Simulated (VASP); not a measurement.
# Sn4HI8 (a cell with a defect) in VASP: relaxation of the atoms with PBEsol

Aim: the relaxation of the atoms of Sn4HI8 (a cell with a defect) with PBEsol.

Everything below comes from runs of VASP 6.6.1. Logs are shortened: lines on timing, memory, paths and dates and some standing lists are left out, and cuts for length are marked.

### Step 1. The cell of the first run

The cell holds a defect, 13 atoms: a = 7.584 Å, b = 7.584 Å, c = 9.239 Å, α = 90.00°, β = 90.00°, γ = 90.00°.

### Step 2. Relaxation of the atoms, PBEsol

INCAR

```
ALGO = Normal
EDIFF = 1E-7
EDIFFG = -0.08
ENCUT = 520
GGA = PS
IBRION = 2
ISIF = 2
ISMEAR = -1
LASPH = T
LCHARG = F
LREAL = F
LWAVE = F
NELECT = 112.0
NELM = 100
NSW = 45
PREC = Accurate
SIGMA = 0.02
```

KPOINTS

```
k-points
0
Gamma
  1 1 1
```

POSCAR

```
Sn4HI8
1.0
    7.5838790000      0.0000000000      0.0000000000
    0.0000000000      7.5838790000      0.0000000000
    0.0000000000      0.0000000000      9.2389150000
Sn I H
4 8 1
Direct
    0.0000000000      0.0000000000      0.0000000000
    0.5000000000      0.5000000000      0.2500000000
    0.0000000000      0.0000000000      0.5000000000
    0.5000000000      0.5000000000      0.7500000000
    0.2959747000      0.2959747000      0.0000000000
    0.7040253000      0.7040253000      0.0000000000
    0.7959747000      0.2040253000      0.2500000000
    0.2040253000      0.7959747000      0.2500000000
    0.2959747000      0.2959747000      0.5000000000
    0.7040253000      0.7040253000      0.5000000000
    0.7959747000      0.2040253000      0.7500000000
    0.2040253000      0.7959747000      0.7500000000
    0.5770340000      0.8900980000      0.2515169000
```

Potentials or basis: VASP PAW PBE potentials, release 64 (Sn_d, I, H).

Started as:

```console
$ cat potpaw_PBE.64/Sn_d/POTCAR potpaw_PBE.64/I/POTCAR potpaw_PBE.64/H/POTCAR > POTCAR
$ mpirun -np 1 vasp_gam > vasp.out
```

OUTCAR:

```text
EDIFF = 1E-7
   EDIFFG = -0.08
   ENCUT = 520
   GGA = PS
   IBRION = 2
   ISIF = 2
   ISMEAR = -1
   LASPH = T
   LREAL = F
   NELECT = 112.0
   NELM = 100
   NSW = 45
   PREC = Accurate

 ion  position               nearest neighbor table
   1  0.000  0.000  0.000-   5 3.17   6 3.17   7 3.18   8 3.18  11 3.18  12 3.18
   2  0.500  0.500  0.250-   7 3.17   8 3.17   5 3.18   6 3.18   9 3.18  10 3.18
   3  0.000  0.000  0.500-   9 3.17  10 3.17   7 3.18   8 3.18  11 3.18  12 3.18
   4  0.500  0.500  0.750-  11 3.17  12 3.17   9 3.18  10 3.18   5 3.18   6 3.18
   5  0.296  0.296  0.000-   1 3.17   2 3.18   4 3.18
   6  0.704  0.704  0.000-   1 3.17   2 3.18   4 3.18
   7  0.796  0.204  0.250-   2 3.17   1 3.18   3 3.18
   8  0.204  0.796  0.250-   2 3.17   1 3.18   3 3.18
   9  0.296  0.296  0.500-   3 3.17   2 3.18   4 3.18
  10  0.704  0.704  0.500-   3 3.17   2 3.18   4 3.18
  11  0.796  0.204  0.750-   4 3.17   3 3.18   1 3.18
  12  0.204  0.796  0.750-   4 3.17   3 3.18   1 3.18
  13  0.577  0.890  0.252-

  LATTYP: Found a simple tetragonal cell.
 ALAT       =     7.5838790000
 C/A-ratio  =     1.2182308025

  Lattice vectors:

 A1 = (   7.5838790000,   0.0000000000,   0.0000000000)
 A2 = (   0.0000000000,   7.5838790000,   0.0000000000)
 A3 = (   0.0000000000,   0.0000000000,   9.2389150000)

Analysis of symmetry for initial positions (statically):
=====================================================================
 Subroutine PRICEL returns:
 Original cell was already a primitive cell.

 Routine SETGRP: Setting up the symmetry group for a
 simple tetragonal supercell.

 Subroutine GETGRP returns: Found  1 space group operations
 (whereof  1 operations were pure point group operations)
 out of a pool of 16 trial point group operations.

The static configuration has the point symmetry C_1 .

Analysis of symmetry for dynamics (positions and initial velocities):
=====================================================================
 Subroutine PRICEL returns:
 Original cell was already a primitive cell.

 Routine SETGRP: Setting up the symmetry group for a
 simple tetragonal supercell.

 Subroutine GETGRP returns: Found  1 space group operations
 (whereof  1 operations were pure point group operations)
 out of a pool of 16 trial point group operations.

The dynamic configuration has the point symmetry C_1 .

 Subroutine INISYM returns: Found  1 space group operations
 (whereof  1 operations are pure point group operations),
 and found     1 'primitive' translations

----------------------------------------------------------------------------------------

                                     Primitive cell

  volume of cell :     531.3782

  direct lattice vectors                    reciprocal lattice vectors
     7.583879000  0.000000000  0.000000000     0.131858644  0.000000000  0.000000000
     0.000000000  7.583879000  0.000000000     0.000000000  0.131858644  0.000000000
     0.000000000  0.000000000  9.238915000     0.000000000  0.000000000  0.108237818

  length of vectors
     7.583879000  7.583879000  9.238915000     0.131858644  0.131858644  0.108237818

  position of ions in fractional coordinates (direct lattice)
     0.000000000  0.000000000  0.000000000
     0.500000000  0.500000000  0.250000000
     0.000000000  0.000000000  0.500000000
     0.500000000  0.500000000  0.750000000
     0.295974700  0.295974700  0.000000000
     0.704025300  0.704025300  0.000000000
     0.795974700  0.204025300  0.250000000
     0.204025300  0.795974700  0.250000000
     0.295974700  0.295974700  0.500000000
     0.704025300  0.704025300  0.500000000
     0.795974700  0.204025300  0.750000000
     0.204025300  0.795974700  0.750000000
     0.577034000  0.890098000  0.251516900

  ion indices of the primitive-cell ions
   primitive index   ion index
                 1           1
                 2           2
                 3           3
                 4           4
                 5           5
                 6           6
                 7           7
                 8           8
                 9           9
                10          10
                11          11
                12          12
                13          13

----------------------------------------------------------------------------------------

 KPOINTS: k-points

Automatic generation of k-mesh.
 Grid dimensions read from file:
 generate k-points for:    1    1    1

 Generating k-lattice:

  Cartesian coordinates                     Fractional coordinates (reciprocal lattice)
     0.131858644  0.000000000  0.000000000     1.000000000  0.000000000  0.000000000
     0.000000000  0.131858644  0.000000000     0.000000000  1.000000000  0.000000000
     0.000000000  0.000000000  0.108237818     0.000000000  0.000000000  1.000000000

  Length of vectors
     0.131858644  0.131858644  0.108237818

  Shift w.r.t. Gamma in fractional coordinates (k-lattice)
     0.000000000  0.000000000  0.000000000

 Subroutine IBZKPT returns following result:
 ===========================================

 Found      1 irreducible k-points:

 Following reciprocal coordinates:
            Coordinates               Weight
  0.000000  0.000000  0.000000      1.000000
   k-points           NKPTS =      1   k-points in BZ     NKDIM =      1   number of bands    NBANDS=     67
   number of dos      NEDOS =    301   number of ions     NIONS =     13
   total plane-waves  NPLWV = 219520
   dimension x,y,z NGX =    56 NGY =   56 NGZ =   70
   dimension x,y,z NGXF=   112 NGYF=  112 NGZF=  140
   ions per type =               4   8   1
   NGX,Y,Z   is equivalent  to a cutoff of  12.28, 12.28, 12.60 a.u.
   NGXF,Y,Z  is equivalent  to a cutoff of  24.55, 24.55, 25.19 a.u.
 SYSTEM =  unknown system
   PREC   = accura    normal or accurate (medium, high low for compatibility)
   ISTART =      0    job   : 0-new  1-cont  2-samecut
   ICHARG =      2    charge: 1-file 2-atom 10-const
   ISPIN  =      1    spin polarized calculation?
   LNONCOLLINEAR =      F non collinear calculations
   LSORBIT =      F    spin-orbit coupling
   LASPH  =      T    aspherical Exc in radial PAW
   ENCUT  =  520.0 eV  38.22 Ry    6.18 a.u.  14.10 14.10 17.18*2*pi/ulx,y,z
   NELM   =    100;   NELMIN=  2; NELMDL= -5     # of ELM steps
   EDIFF  = 0.1E-06   stopping-criterion for ELM
   LREAL  =      F    real-space projection
   EDIFFG = -.8E-01   stopping-criterion for IOM
   NSW    =     45    number of steps for IOM
   IBRION =      2    ionic relax: 0-MD 1-quasi-New 2-CG
   NFREE  =      1    steps in history (QN), initial steepest desc. (CG)
   ISIF   =      2    stress and relaxation
   ISYM   =      2    0-nonsym 1-usesym 2-fastsym
   POTIM  = 0.5000    time-step for ionic-motion
   TEBEG  =    0.0;   TEEND  =   0.0 temperature during run
   PSTRESS=    0.0 pullay stress
   NELECT =     112.0000    total number of electrons
   NUPDOWN=      -1.0000    fix difference up-down
   EMIN   =  10.00;   EMAX   =-10.00  energy-range for DOS
   EFERMI =   0.00;   METHOD = LEGACY
   ISMEAR =    -1;   SIGMA  =   0.02  broadening in eV -4-tet -1-fermi 0-gaus
   EFERMI_NEDOS =   21; number of points for ismear=-14 and -15
   IALGO  =     38    algorithm
   IMIX   =      4    mixing-type and parameters
     AMIX     =   0.40;   BMIX     =  1.00
     AMIX_MAG =   1.60;   BMIX_MAG =  1.00
  volume/ion in A,a.u.               =      40.88       275.84
  Fermi-wavevector in a.u.,A,eV,Ry     =   0.974271  1.841104 12.914693  0.949203
  Thomas-Fermi vector in A             =   2.104717
   LORBIT       =      0    0 simple, 1 ext, 2 COOP (PROOUT), +10 PAW based schemes
   GGA     = PS    functional components
   LHFCALC =     F    Hartree Fock is set to
   AEXX    =    0.0000 exact exchange contribution
   IVDW    =     0    specifies the selected vdW correction
   LEPSILON=     F    determine dielectric tensor
   LRPA    =     F    only Hartree local field effects (RPA)
 conjugate gradient relaxation of ions
 non-spin polarized calculation
  energy-cutoff  :      520.00
  volume of cell :      531.38
 maximum number of plane-waves:      7148
   NGX = 29   NGY = 29   NGZ = 35

--------------------------------------- Ionic step        1  -------------------------------------------

 number of electron     112.0000026 magnetization

 Free energy of the ion-electron system (eV)
  ---------------------------------------------------
  ext. energy  EPLUGINS =         0.00000000
  ---------------------------------------------------
  free energy    TOTEN  =       -40.27337342 eV

  energy without entropy =      -40.27336854  energy(sigma->0) =      -40.27337098

------------------------ aborting loop because EDIFF is reached ----------------------------------------

  FORCE on cell =-STRESS in cart. coord.  units (eV):
  Direction    XX          YY          ZZ          XY          YZ          ZX
  --------------------------------------------------------------------------------------
  -------------------------------------------------------------------------------------
  Total      -20.2296829    -18.5131517     -7.3302633     -0.7447505      0.0344883     -0.0161401
  in kB      -60.9952333    -55.8196590    -22.1017364     -2.2455237      0.1039868     -0.0486646
  external PRESSURE =     -46.3055429 kB  Pullay stress =       0.0000000 kB
[... 122 lines left out ...]
  FREE ENERGIE OF THE ION-ELECTRON SYSTEM (eV)
  ---------------------------------------------------
  free  energy   TOTEN  =       -40.7241736855 eV

  energy  without entropy=      -40.7241736828  energy(sigma->0) =      -40.72417368

[... ionic steps 4 to 37 ...]

--------------------------------------- Ionic step       38  -------------------------------------------

 number of electron     112.0000003 magnetization

------------------------ aborting loop because EDIFF is reached ----------------------------------------

  FORCE on cell =-STRESS in cart. coord.  units (eV):
  Direction    XX          YY          ZZ          XY          YZ          ZX
  --------------------------------------------------------------------------------------
  -------------------------------------------------------------------------------------
  Total      -19.5482435    -20.9346764     -4.8177824     -4.0990219     -0.0556638     -0.0316304
  in kB      -58.9406010    -63.1208840    -14.5262662    -12.3591060     -0.1678340     -0.0953698
  external PRESSURE =     -45.5292504 kB  Pullay stress =       0.0000000 kB
[... 79 lines left out ...]
  energy  without entropy=      -43.1412116971  energy(sigma->0) =      -43.14121170

--------------------------------------- Ionic step       40  -------------------------------------------

 number of electron     112.0000007 magnetization

 Free energy of the ion-electron system (eV)
  ---------------------------------------------------
  ext. energy  EPLUGINS =         0.00000000
  ---------------------------------------------------
  free energy    TOTEN  =       -43.14938520 eV

  energy without entropy =      -43.14938520  energy(sigma->0) =      -43.14938520

 E-fermi :   2.3771     XC(G=0):  -7.9173

 val. band max:        1.8251140386   @ k =   0.0000   0.0000   0.0000
 cond. band min:       4.1300568661   @ k =   0.0000   0.0000   0.0000
 fundamental gap:      2.3049428275
 Fermi energy:         2.3771144177

 k-point     1 :       0.0000    0.0000    0.0000
  band No.  band energies     occupation
      1     -19.1371      2.00000
      2     -19.1269      2.00000
      3     -19.1068      2.00000
      4     -19.0862      2.00000
      5     -19.0777      2.00000
      6     -18.7208      2.00000
[... 99 lines left out ...]
  FREE ENERGIE OF THE ION-ELECTRON SYSTEM (eV)
  ---------------------------------------------------
  free  energy   TOTEN  =       -43.1493852016 eV

  energy  without entropy=      -43.1493852016  energy(sigma->0) =      -43.14938520

 reached required accuracy - stopping structural energy minimisation
```

Wall time 39 min (1 thread of Oxide Virtual Turin-like, shared host); peak memory 0.49 GiB.

What came out:

* Free energy: -43.1494 eV
* Energy gained by relaxing: 221.2 meV/atom
* Ionic steps: 40
* Largest force after relaxing: 0.073 eV/Å

Forces on the atoms (eV/Å):
```
Sn  -0.008 -0.044 -0.055
Sn  -0.024 -0.041  0.041
Sn   0.010 -0.028  0.047
Sn   0.040  0.019  0.000
I   -0.009 -0.028 -0.005
I   -0.007 -0.030 -0.005
I   -0.044  0.015  0.008
I    0.019  0.045  0.007
I    0.012  0.010 -0.033
I   -0.010 -0.034  0.037
I    0.006  0.022 -0.012
I    0.031  0.066 -0.007
H   -0.015  0.030 -0.021
```

Step by step:
```csv
step,energy change (eV),largest force (eV/Å),pressure (GPa)
1,0.0000,0.6599,-4.63
2,-0.1348,0.5988,-4.60
3,-0.4508,0.6556,-4.41
4,-0.5919,0.7495,-3.46
5,-0.6288,0.7321,-3.88
6,-0.8437,0.8052,-3.81
7,-1.2915,0.9012,-3.39
8,-1.5021,0.5824,-3.56
9,-1.6728,0.6696,-3.74
10,-1.7952,0.6166,-3.89
11,-2.0328,0.4184,-4.14
12,-1.8326,1.9649,-4.09
13,-2.0606,0.7850,-4.18
14,-2.1642,0.3428,-4.40
15,-2.2064,0.6520,-4.60
16,-2.3118,0.4431,-4.57
17,-2.3829,0.3385,-4.44
18,-2.4399,0.1946,-4.45
19,-2.4501,0.2297,-4.43
20,-2.4823,0.1973,-4.49
21,-2.4969,0.3077,-4.53
22,-2.5189,0.2806,-4.54
23,-2.5673,0.3478,-4.55
24,-2.5591,0.9615,-4.43
25,-2.5837,0.4683,-4.52
26,-2.6085,0.4553,-4.54
27,-2.6737,0.4231,-4.56
28,-2.6614,0.5139,-4.38
29,-2.7013,0.4060,-4.54
30,-2.7071,0.4348,-4.50
31,-2.7079,0.4184,-4.51
32,-2.7467,0.3539,-4.53
33,-2.7848,0.3908,-4.50
34,-2.8121,0.1828,-4.44
35,-2.8235,0.1798,-4.36
36,-2.8380,0.1380,-4.41
37,-2.8578,0.1509,-4.53
38,-2.8672,0.1082,-4.55
39,-2.8678,0.1264,-4.56
40,-2.8760,0.0727,-4.59
```

Final structure:
```xyz
13
Lattice="7.5839 0.0000 0.0000 0.0000 7.5839 0.0000 0.0000 0.0000 9.2389" Properties=species:S:1:pos:R:3 pbc="T T T"
Sn    0.0360    0.1388    9.1837
Sn    2.3133    2.8779    2.3114
Sn    0.0165    0.1324    4.6916
Sn    4.0753    4.6049    6.9229
I     2.3642    2.5431    8.6038
I     5.1983    5.4524    0.4002
I     6.8713    2.2288    2.3027
I     1.7921    6.3257    2.3118
I     2.3536    2.5234    5.2693
I     5.1936    5.4435    4.2066
I     5.7233    1.0850    6.9389
I     1.0685    5.7843    6.9279
H     5.2895    5.5295    2.3058
```

Caveat: the k points lie up to 0.83 Å⁻¹ apart, too coarse for converged energies, forces and pressures; the cell carries a net charge on a neutralising background, which shifts energy and pressure; the cell is charged against a uniform background, so pressure and absolute levels hang on convention; the PAW data sets were made with another functional, which shifts forces and pressure a little; spin-orbit coupling is left out, which moves the levels of the heavy elements; the relaxation stopped at a loose force limit of 0.08 eV/Å, so its end isn't a converged minimum.
